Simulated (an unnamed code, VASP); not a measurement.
## Two plane-wave programs on Hf2TaN2

```
Hf Ta N
1.0
     3.51221    0.00000    0.00000
    -1.75610    3.04166    0.00000
     0.00000    0.00000    6.25370
Hf Ta N
2 1 2
Direct
  0.66667 0.33333 0.70811
  0.33333 0.66667 0.29189
  0.00000 0.00000 0.00000
  0.66667 0.33333 0.37472
  0.33333 0.66667 0.62528
```

Change from the starting cell: species swapped into the Er2SeO2 type (P-3m1, No. 164).

Alike in both runs: task relaxation of cell and atoms; functional PBE; k mesh 6 × 6 × 4; occupations gaussian, width 0.1 eV; no spin polarisation.

```csv
,VASP,unnamed code
version,VASP 6.6.1,unnamed code
potentials or method,"VASP PAW PBE potentials, release 64 (Hf_pv, Ta_pv, N), cutoff 600 eV","scalar-relativistic, plane waves, PAW"
valence electrons in the cell,41,75
```

|  | VASP | unnamed code | unnamed code less VASP |
| --- | --- | --- | --- |
| gap on the k mesh at the Fermi level, each at its own relaxed structure (eV) | none | none | - |
| relaxed volume (Å³/atom) | 16.57 | 16.77 | +0.206 |
| relaxed cell length with the largest relative difference (Å) | 8.250 | 8.380 | +0.1292 |

A gap of «none» marks a metal or a gap that the smearing closes. VASP's potentials hold 41 valence electrons a cell and the unnamed code's 75, so a difference there can come from the potentials and not from the codes.

Spin-orbit coupling is off throughout. Noted on VASP's run: the volume moved by over 15 %.

Run times:

- unnamed code: 164 s of wall time on 1 thread of an Intel Xeon at 2.5 GHz (Skylake/Cascade Lake), started by `dft run input.yaml --threads 1 --pin off --max-ram 2560MiB --backend cpu --events-out ev --progress --plain --runs-dir out`.

Each run was timed once on a shared host, so it is rough. The unnamed code's time covers its whole relaxation, of 15 steps. The unnamed code was a development build.
